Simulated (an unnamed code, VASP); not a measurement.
CaZr in VASP and in the unnamed code

```xyz
2
Lattice="3.2934 0.0000 0.0000 -1.6467 2.8522 0.0000 0.0000 0.0000 4.9383" Properties=species:S:1:pos:R:3 pbc="T T T"
Ca    1.6467    0.9507    0.0000
Zr    0.0000    0.0000    2.4692
```

Alike in both runs: task relaxation of cell and atoms; functional PBE; k mesh 6 × 6 × 4; occupations gaussian, width 0.1 eV; no spin polarisation.

|  | VASP | unnamed code |
| --- | --- | --- |
| version | VASP 6.6.1 | unnamed code |
| potentials or method | VASP PAW PBE potentials, release 64 (Ca_sv, Zr_sv), cutoff 600 eV | scalar-relativistic, plane waves, PAW |
| valence electrons in the cell | 22 | 22 |

VASP gave:

* gap on the k mesh at the Fermi level, each at its own relaxed structure (eV): none
* relaxed volume (Å³/atom): 28.30
* relaxed length of the cell vector where the two differ most in proportion (Å): 5.889

Problem. Estimate the unnamed code's values.

Solution. gap on the k mesh at the Fermi level, each at its own relaxed structure (eV): none; relaxed volume (Å³/atom): 28.24; relaxed length of the cell vector where the two differ most in proportion (Å): 5.860.

A gap of «none» marks a metal or a gap that the smearing closes.

The k mesh is coarse, so the values compare programs but aren't converged. Noted on VASP's run: the volume moved by over 15 %.

Time and hardware:

- unnamed code: 5.7 s of wall time on 1 thread of an Intel Xeon Platinum 8581C (Emerald Rapids), started by `dft run input.yaml --threads 1 --pin off --max-ram 2560MiB --backend cpu --events-out ev --progress --plain --runs-dir out`.

Each time is that of a single run on a shared host, so it is rough. The unnamed code's time covers its whole relaxation, of 6 steps. The unnamed code was a development build. These times show the scale of the cost.
